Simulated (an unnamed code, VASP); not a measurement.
WSe2 in VASP and in the unnamed code

```
W Se
1.0
     3.22136    0.00000    0.00000
    -1.61068    2.78978    0.00000
     0.00000    0.00000   14.59251
W Se
2 4
Direct
  0.66667 0.33333 0.75000
  0.33333 0.66667 0.25000
  0.33333 0.66667 0.86758
  0.66667 0.33333 0.36758
  0.33333 0.66667 0.63242
  0.66667 0.33333 0.13242
```

Change from the starting cell: equal strain along all axes, cell held, atoms relaxed: -3.0 %.

Alike in both runs: functional PBE; k mesh 12 × 12 × 2; occupations gaussian, width 0.02 eV; no spin polarisation.

The unnamed code relaxed the structure, and its values are those at the end. VASP's run is a single point on that final structure, the one shown.

|  | VASP | unnamed code |
| --- | --- | --- |
| version | VASP 6.6.1 | unnamed code |
| potentials or method | VASP PAW PBE potentials, release 64 (W_sv, Se) | scalar-relativistic, plane waves, PAW |
| plane-wave cutoff (eV) | 520 | 420 |
| valence electrons in the cell | 52 | 92 |

|  | VASP | unnamed code | unnamed code less VASP |
| --- | --- | --- | --- |
| gap on the k mesh at the Fermi level (eV) | 1.20 | 1.20 | -0.001 |
| least direct gap on the mesh (eV) | 1.92 | 1.92 | +0.003 |
| pressure (GPa) | 4.9 | 4.5 | -0.31 |
| rms of the force components (eV/Å) | 0.023 | 0.000 | -0.0230 |

VASP's potentials hold 52 valence electrons a cell and the unnamed code's 92, so a difference there can come from the potentials and not from the codes. The unnamed code's warnings: stress scf threshold loose.

Spin-orbit coupling is off throughout.

Time and hardware:

|  | VASP | unnamed code |
| --- | --- | --- |
| wall time | not given | 24 s |
| run on | 1 core | 1 thread |
| processor | Intel Xeon 6975P-C (Granite Rapids) | Intel Xeon 6975P-C (Granite Rapids) |
| launch command | `mpirun -np 1 vasp_std > vasp.out` | `dft run input.yaml --threads 1 --pin off --max-ram 2560MiB --backend cpu --events-out ev --progress --plain --runs-dir out` |

Each time is that of a single run on a host shared with other jobs, which can slow it. The unnamed code's time covers its whole relaxation, of 4 steps. The unnamed code was a development build.
